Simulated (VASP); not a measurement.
# Zn7O8 (a cell with a defect) in VASP: further runs

Zn7O8 (a cell with a defect) is run at these levels: PBE; tasks: relaxation of the atoms.

Everything below comes from runs of VASP 6.6.1. Logs are shortened: lines on timing, memory, paths and dates and some standing lists are left out, and cuts for length are marked.

### Step 1. The cell of the first run

The cell holds a defect, 15 atoms: a = 6.483 Å, b = 5.615 Å, c = 5.188 Å, α = 90.00°, β = 90.00°, γ = 90.00°.

### Step 2. Relaxation of the atoms, PBE

Contents of INCAR:

```
PREC = Accurate ; ENCUT = 520
EDIFF = 1E-6 ; ISMEAR = 0
SIGMA = 0.02 ; LREAL = Auto
LASPH = True ; NELM = 60
ALGO = Normal ; ISIF = 2
LWAVE = False ; LCHARG = False
GGA = PE ; IBRION = 2
NSW = 80 ; EDIFFG = -0.03
NELECT = 130.0
```

Contents of KPOINTS:

```
regular mesh
0
Gamma
  2 2 2
```

Contents of POSCAR:

```
Zn7O8
1.0
   -3.2417000000     -5.6147890000      0.0000000000
    4.8625500000     -2.8073950000      0.0000000000
    0.0000000000      0.0000000000      5.1876000000
Zn O
7 8
Direct
    0.5021882000      0.3380556000      0.0047680000
    0.5019801000      0.6705316000      0.4989494000
    0.2446035000      0.1702662000      0.4996622000
   -0.0015607000      0.3356231000      0.0005530000
   -0.0070555000      0.6671716000      0.4982670000
    0.7484025000      0.8323170000      0.0016906000
    0.7520993000      0.1663563000      0.4958086000
    0.4906147000      0.3390896000      0.3787791000
    0.4950308000      0.6738826000      0.8858136000
    0.2509992000      0.8283168000      0.3777520000
    0.2511193000      0.1637477000      0.8781851000
    0.0055364000      0.3353865000      0.3839673000
    0.0008512000      0.6662868000      0.8763473000
    0.7457747000      0.8414485000      0.3799057000
    0.7517859000      0.1670299000      0.8826098000
```

Potentials or basis: VASP PAW PBE potentials, release 64 (Zn, O).

Run with:

```bash
$ cat potpaw_PBE.64/Zn/POTCAR potpaw_PBE.64/O/POTCAR > POTCAR
$ mpirun -np 1 vasp_std > vasp.out
```

OUTCAR:

```text
PREC = Accurate
   ENCUT = 520
   EDIFF = 1E-6
   ISMEAR = 0
   LREAL = Auto
   LASPH = True
   NELM = 60
   ISIF = 2
   GGA = PE
   IBRION = 2
   NSW = 80
   EDIFFG = -0.03
   NELECT = 130.0

 ion  position               nearest neighbor table
   1  0.502  0.338  0.005-   8 1.94   9 1.98  15 1.99  11 2.01
   2  0.502  0.671  0.499-  14 1.95  10 1.96   8 1.96   9 2.01
   3  0.245  0.170  0.500-  12 1.90   8 1.96  11 1.96  10 2.02
   4  0.998  0.336  0.001-  15 1.96  13 1.97  12 1.99  11 2.00
   5  0.993  0.667  0.498-  12 1.96  13 1.96  14 1.98  10 2.00
   6  0.748  0.832  0.002-   9 1.96  14 1.96  15 1.98  13 1.99
   7  0.752  0.166  0.496-  14 1.92  12 1.98  15 2.01   8 2.05
   8  0.491  0.339  0.379-   1 1.94   3 1.96   2 1.96   7 2.05
   9  0.495  0.674  0.886-   6 1.96   1 1.98   2 2.01
  10  0.251  0.828  0.378-   2 1.96   5 2.00   3 2.02
  11  0.251  0.164  0.878-   3 1.96   4 2.00   1 2.01
  12  0.006  0.335  0.384-   3 1.90   5 1.96   7 1.98   4 1.99
  13  0.001  0.666  0.876-   5 1.96   4 1.97   6 1.99
  14  0.746  0.841  0.380-   7 1.92   2 1.95   6 1.96   5 1.98
  15  0.752  0.167  0.883-   4 1.96   6 1.98   1 1.99   7 2.01

  LATTYP: Found a simple orthorhombic cell.
 ALAT       =     5.1876000000
 B/A-ratio  =     1.0823481624
 C/A-ratio  =     1.2497879387

  Lattice vectors:

 A1 = (   0.0000000000,   0.0000000000,  -5.1876000000)
 A2 = (   4.8625500000,  -2.8073950000,   0.0000000000)
 A3 = (  -3.2417000000,  -5.6147890000,   0.0000000000)

Analysis of symmetry for initial positions (statically):
=====================================================================
 Subroutine PRICEL returns:
 Original cell was already a primitive cell.

 Routine SETGRP: Setting up the symmetry group for a
 simple orthorhombic supercell.

 Subroutine GETGRP returns: Found  1 space group operations
 (whereof  1 operations were pure point group operations)
 out of a pool of  8 trial point group operations.

The static configuration has the point symmetry C_1 .

Analysis of symmetry for dynamics (positions and initial velocities):
=====================================================================
 Subroutine PRICEL returns:
 Original cell was already a primitive cell.

 Routine SETGRP: Setting up the symmetry group for a
 simple orthorhombic supercell.

 Subroutine GETGRP returns: Found  1 space group operations
 (whereof  1 operations were pure point group operations)
[... 131 lines left out ...]
     AMIX_MAG =   1.60;   BMIX_MAG =  1.00
  volume/ion in A,a.u.               =      12.59        84.96
  Fermi-wavevector in a.u.,A,eV,Ry     =   1.445512  2.731622 28.429440  2.089505
  Thomas-Fermi vector in A             =   2.563685
   LORBIT       =      0    0 simple, 1 ext, 2 COOP (PROOUT), +10 PAW based schemes
   GGA     = PE    functional components
   LHFCALC =     F    Hartree Fock is set to
   AEXX    =    0.0000 exact exchange contribution
   IVDW    =     0    specifies the selected vdW correction
   LEPSILON=     F    determine dielectric tensor
   LRPA    =     F    only Hartree local field effects (RPA)
 conjugate gradient relaxation of ions
 non-spin polarized calculation
 Gauss-broadening in eV      SIGMA  =   0.02
  energy-cutoff  :      520.00
  volume of cell :      188.84
 maximum number of plane-waves:      5116
   NGX = 25   NGY = 21   NGZ = 19

--------------------------------------- Ionic step        1  -------------------------------------------

 number of electron     129.9999998 magnetization

 Free energy of the ion-electron system (eV)
  ---------------------------------------------------
  ext. energy  EPLUGINS =         0.00000000
  ---------------------------------------------------
  free energy    TOTEN  =       -64.20411473 eV

  energy without entropy =      -64.19577279  energy(sigma->0) =      -64.19994376

------------------------ aborting loop because EDIFF is reached ----------------------------------------

  FORCE on cell =-STRESS in cart. coord.  units (eV):
  Direction    XX          YY          ZZ          XY          YZ          ZX
  --------------------------------------------------------------------------------------
  -------------------------------------------------------------------------------------
  Total      -14.3429254    -14.5569110    -11.2310903     -0.8426129     -0.3378903     -0.2491286
  in kB     -121.6873866   -123.5028703    -95.2861418     -7.1488462     -2.8667089     -2.1136418
  external PRESSURE =    -113.4921329 kB  Pullay stress =       0.0000000 kB
[... 128 lines left out ...]
  FREE ENERGIE OF THE ION-ELECTRON SYSTEM (eV)
  ---------------------------------------------------
  free  energy   TOTEN  =       -64.6423289074 eV

  energy  without entropy=      -64.6341083341  energy(sigma->0) =      -64.63821862

[... ionic steps 4 to 11 ...]

--------------------------------------- Ionic step       12  -------------------------------------------

 number of electron     129.9999918 magnetization

------------------------ aborting loop because EDIFF is reached ----------------------------------------
[... 93 lines left out ...]
--------------------------------------- Ionic step       14  -------------------------------------------

 number of electron     129.9999914 magnetization

 Free energy of the ion-electron system (eV)
  ---------------------------------------------------
  ext. energy  EPLUGINS =         0.00000000
  ---------------------------------------------------
  free energy    TOTEN  =       -64.79667940 eV

  energy without entropy =      -64.79200507  energy(sigma->0) =      -64.79434224

 E-fermi :  -0.2973     XC(G=0): -10.2277

 val. band max:       -0.3067044005   @ k =   0.0000   0.5000   0.0000
 cond. band min:      -0.2964132012   @ k =   0.0000   0.0000   0.5000
 fundamental gap:      0.0102911993
 Fermi energy:        -0.2973457952

 k-point     1 :       0.0000    0.0000    0.0000
  band No.  band energies     occupation
      1     -17.8533      2.00000
      2     -17.2545      2.00000
      3     -17.2392      2.00000
      4     -17.1921      2.00000
      5     -17.0621      2.00000
      6     -16.9157      2.00000
[... 629 lines left out ...]
     76       9.7169      0.00000
     77       9.7840      0.00000
 [bands above 77 left out]

------------------------ aborting loop because EDIFF is reached ----------------------------------------

  FORCE on cell =-STRESS in cart. coord.  units (eV):
  Direction    XX          YY          ZZ          XY          YZ          ZX
  --------------------------------------------------------------------------------------
  -------------------------------------------------------------------------------------
  Total      -10.1254707    -10.3269261     -7.9885737     -0.1935425     -0.0677501      0.0877867
  in kB      -85.9059110    -87.6150867    -67.7761771     -1.6420421     -0.5748013      0.7447949
  external PRESSURE =     -80.4323916 kB  Pullay stress =       0.0000000 kB
[... 30 lines left out ...]
  FREE ENERGIE OF THE ION-ELECTRON SYSTEM (eV)
  ---------------------------------------------------
  free  energy   TOTEN  =       -64.7966793975 eV

  energy  without entropy=      -64.7920050749  energy(sigma->0) =      -64.79434224

 reached required accuracy - stopping structural energy minimisation
```

OSZICAR:

```text
N       E                     dE             d eps       ncg     rms          rms(c)
DAV:   1     0.160309116418E+04    0.16031E+04   -0.60243E+04  1248   0.235E+03
DAV:   2     0.249496286231E+03   -0.13536E+04   -0.12848E+04  1248   0.608E+02
[... 182 lines left out ...]
DAV:   3    -0.647966952000E+02    0.40012E-03   -0.12279E-03  1506   0.509E-01    0.103E-01
DAV:   4    -0.647967305138E+02   -0.35314E-04   -0.18314E-04  1592   0.186E-01    0.887E-02
DAV:   5    -0.647966954848E+02    0.35029E-04   -0.98508E-05  1608   0.160E-01    0.551E-02
DAV:   6    -0.647966927021E+02    0.27827E-05   -0.10905E-04  1760   0.128E-01    0.452E-02
DAV:   7    -0.647966784810E+02    0.14221E-04   -0.59679E-05  1840   0.903E-02    0.116E-02
DAV:   8    -0.647966794027E+02   -0.92173E-06   -0.12900E-05  1680   0.465E-02    0.700E-03
DAV:   9    -0.647966793975E+02    0.51987E-08   -0.22466E-06   832   0.159E-02
  14 F= -.64796679E+02 E0= -.64794342E+02  d E =-.596772E-03
```

CONTCAR:

```text
Zn7O8
   1.00000000000000
    -3.2416999999999998   -5.6147890000000000    0.0000000000000000
     4.8625499999999997   -2.8073950000000001    0.0000000000000000
     0.0000000000000000    0.0000000000000000    5.1875999999999998
  Zn              O
     7     8
Direct
     0.4951612235485706    0.3360760375402279    0.0003642026211994
[... 19 lines left out ...]
  0.00000000E+00  0.00000000E+00  0.00000000E+00
  0.00000000E+00  0.00000000E+00  0.00000000E+00
  0.00000000E+00  0.00000000E+00  0.00000000E+00
  0.00000000E+00  0.00000000E+00  0.00000000E+00
  0.00000000E+00  0.00000000E+00  0.00000000E+00
  0.00000000E+00  0.00000000E+00  0.00000000E+00
  0.00000000E+00  0.00000000E+00  0.00000000E+00
  0.00000000E+00  0.00000000E+00  0.00000000E+00
  0.00000000E+00  0.00000000E+00  0.00000000E+00
  0.00000000E+00  0.00000000E+00  0.00000000E+00
  0.00000000E+00  0.00000000E+00  0.00000000E+00
```

Wall time 14 min (1 thread of Intel Xeon 6975P-C (Granite Rapids), shared host); peak memory 0.31 GiB.

What came out:

```
Free energy                  : -64.7967 eV
Energy gained by relaxing    : 39.5 meV/atom
Ionic steps                  : 14
Largest force after relaxing : 0.022 eV/Å
```

Forces in eV/Å, atoms in the order of the input:
```
Zn  -0.002 -0.005 -0.014
Zn  -0.006 -0.007  0.009
Zn  -0.006  0.007 -0.014
Zn   0.010  0.013 -0.005
Zn   0.003 -0.001  0.011
Zn   0.007 -0.004 -0.012
Zn  -0.015  0.010  0.002
O   -0.014 -0.006  0.002
O   -0.006  0.001  0.006
O    0.006 -0.006  0.012
O    0.011 -0.007  0.005
O    0.000  0.016  0.000
O    0.002 -0.004  0.007
O    0.008 -0.006  0.012
O    0.003 -0.001 -0.021
```

Step by step:
| step | energy change (eV) | largest force (eV/Å) | pressure (GPa) |
| --- | --- | --- | --- |
| 1 | 0.0000 | 1.3976 | -11.35 |
| 2 | -0.3851 | 0.6840 | -11.16 |
| 3 | -0.4382 | 0.5378 | -10.73 |
| 4 | -0.4906 | 0.4162 | -10.26 |
| 5 | -0.5396 | 0.3667 | -9.29 |
| 6 | -0.5703 | 0.1701 | -9.00 |
| 7 | -0.5727 | 0.2293 | -8.89 |
| 8 | -0.5857 | 0.1187 | -8.57 |
| 9 | -0.5866 | 0.1025 | -8.49 |
| 10 | -0.5905 | 0.0602 | -8.28 |
| 11 | -0.5906 | 0.0605 | -8.20 |
| 12 | -0.5919 | 0.0432 | -8.14 |
| 13 | -0.5920 | 0.0478 | -8.08 |
| 14 | -0.5926 | 0.0217 | -8.04 |

Final structure:
```
CELL_PARAMETERS angstrom
-3.24170 -5.61479 0.00000
4.86255 -2.80740 0.00000
0.00000 0.00000 5.18760
ATOMIC_POSITIONS crystal
Zn 0.49516 0.33608 0.00036
Zn 0.49250 0.67111 0.50255
Zn 0.24912 0.15812 0.49882
Zn 0.00337 0.33567 0.99997
Zn 0.00421 0.67091 0.50206
Zn 0.74876 0.83784 0.00824
Zn 0.74904 0.17155 0.50464
O 0.49843 0.33505 0.37860
O 0.52867 0.65299 0.86859
O 0.24846 0.83278 0.39717
O 0.24933 0.20295 0.86422
O 0.99970 0.33474 0.37831
O 0.96820 0.65225 0.86812
O 0.74837 0.83597 0.38433
O 0.74906 0.16750 0.88707
```

Caveat: the k points lie up to 0.61 Å⁻¹ apart; the cell carries a net charge on a neutralising background, which shifts energy and pressure; the cell is charged against a uniform background, so pressure and absolute levels hang on convention.

### Step 3. Relaxation of the atoms, PBE

Contents of INCAR:

```
SYSTEM = Zn7O8
PREC = Accurate
ENCUT = 520
EDIFF = 1E-6
ISMEAR = 0
SIGMA = 0.02
LREAL = Auto
LASPH = .TRUE.
NELM = 80
ALGO = Normal
ISIF = 2
LWAVE = .FALSE.
LCHARG = .FALSE.
GGA = PE
IBRION = 2
NSW = 80
EDIFFG = -0.03
NELECT = 130.0
```

Contents of KPOINTS:

```
Automatic mesh
0
G
  2 2 2
  0 0 0
```

Contents of POSCAR:

```
Zn7O8
1.0
   -3.2417000000     -5.6147890000      0.0000000000
    4.8625500000     -2.8073950000      0.0000000000
    0.0000000000      0.0000000000      5.1876000000
Zn O
7 8
Direct
    0.4999999900      0.3333333200      0.0000000000
    0.4999999700      0.6666666400      0.5000000000
    0.2499999900      0.1666666600      0.5000000000
   -0.0000000200      0.3333333200      0.0000000000
    0.2499999500      0.8333333000      0.0000000000
    0.7499999600      0.8333333100      0.0000000000
    0.7500000000      0.1666666700      0.5000000000
    0.4999999900      0.3333333200      0.3819000000
    0.4999999700      0.6666666400      0.8819000000
    0.2499999500      0.8333333000      0.3819000000
    0.2499999900      0.1666666600      0.8819000000
   -0.0000000200      0.3333333200      0.3819000000
   -0.0000000400      0.6666666400      0.8819000000
    0.7499999600      0.8333333100      0.3819000000
    0.7500000000      0.1666666700      0.8819000000
```

Potentials or basis: VASP PAW PBE potentials, release 64 (Zn, O).

Run with:

```bash
$ cat potpaw_PBE.64/Zn/POTCAR potpaw_PBE.64/O/POTCAR > POTCAR
$ mpirun -np 1 vasp_std > vasp.out
```

Run time: 12 min. Hardware: 1 thread of Intel Xeon 6975P-C (Granite Rapids), shared host; peak memory 0.31 GiB.

It converged, with:

```yaml
Free_energy: -64.7970 eV
Energy_gained_by_relaxing: 23.3 meV/atom
Ionic_steps: 14
Largest_force_after_relaxing: 0.019 eV/Å
```

Forces on the atoms (eV/Å):
```
Zn   0.016 -0.009 -0.002
Zn  -0.004  0.002 -0.006
Zn   0.003 -0.006 -0.007
Zn  -0.005  0.003 -0.005
Zn   0.003 -0.002  0.011
Zn   0.003 -0.002  0.011
Zn   0.006  0.001 -0.007
O   -0.005  0.003 -0.013
O   -0.010  0.006  0.004
O   -0.001  0.003  0.006
O    0.000 -0.012 -0.004
O   -0.017  0.010  0.001
O    0.003 -0.002  0.007
O   -0.003  0.000  0.006
O    0.011  0.006 -0.004
```

The path:
```tsv
step	energy change (eV)	largest force (eV/Å)	pressure (GPa)
1	0.0000	0.8518	-11.35
2	-0.1855	0.5874	-10.87
3	-0.2317	0.4230	-10.28
4	-0.2765	0.2971	-9.85
5	-0.3085	0.2921	-9.14
6	-0.3326	0.1392	-8.86
7	-0.3364	0.2163	-8.69
8	-0.3460	0.0860	-8.36
9	-0.3460	0.0864	-8.36
10	-0.3486	0.0721	-8.21
11	-0.3487	0.0757	-8.15
12	-0.3495	0.0395	-8.09
13	-0.3496	0.0450	-8.09
14	-0.3500	0.0192	-8.03
```

Final structure:
```
Zn O
1.0
    -3.24170   -5.61479    0.00000
     4.86255   -2.80740    0.00000
     0.00000    0.00000    5.18760
Zn O
7 8
Cartesian
  -0.0141 -3.7350 0.0281
  1.6081 -4.6716 2.6409
  0.0098 -1.8473 2.5983
  -1.5697 -6.5801 5.1848
  3.2486 -3.7037 0.0164
  1.5901 -6.5763 0.0164
  -1.6370 -4.6997 2.5983
  0.0057 -3.7465 2.0113
  1.6177 -4.6772 4.5928
  3.2214 -3.9583 1.9155
  0.0033 -1.8694 4.5611
  -1.7878 -6.4542 1.8936
  0.0114 -7.4930 4.6594
  1.7970 -6.4255 1.9155
  -1.6211 -4.6830 4.5611
```

Levels at points of the mesh, in eV from the Fermi level:
| k point | band 63 | band 64 | band 65 | band 66 | band 67 | band 68 |
| --- | --- | --- | --- | --- | --- | --- |
| (0.00, 0.00, 0.00) | -0.28 | -0.16 | 0.39 | 0.43 | 0.43 | 2.42 |
| (0.50, 0.00, 0.00) | -0.17 | 0.05 | 0.12 | 0.15 | 0.21 | 3.98 |
| (0.00, 0.50, 0.00) | -0.18 | -0.01 | 0.02 | 0.10 | 0.22 | 4.35 |
| (0.50, 0.50, 0.00) | -0.24 | -0.17 | -0.15 | -0.11 | 0.15 | 5.33 |
| (0.00, 0.00, 0.50) | -0.25 | -0.01 | 0.00 | 0.17 | 0.20 | 4.48 |
| (0.50, 0.00, 0.50) | -0.52 | -0.27 | -0.16 | -0.10 | 0.05 | 5.61 |
| (0.00, 0.50, 0.50) | -0.51 | -0.47 | -0.38 | -0.09 | 0.04 | 5.79 |
| (0.50, 0.50, 0.50) | -0.73 | -0.55 | -0.31 | -0.06 | -0.02 | 6.35 |

Caveat: the k points lie up to 0.61 Å⁻¹ apart; the cell carries a net charge on a neutralising background, which shifts energy and pressure; the cell is charged against a uniform background, so pressure and absolute levels hang on convention.
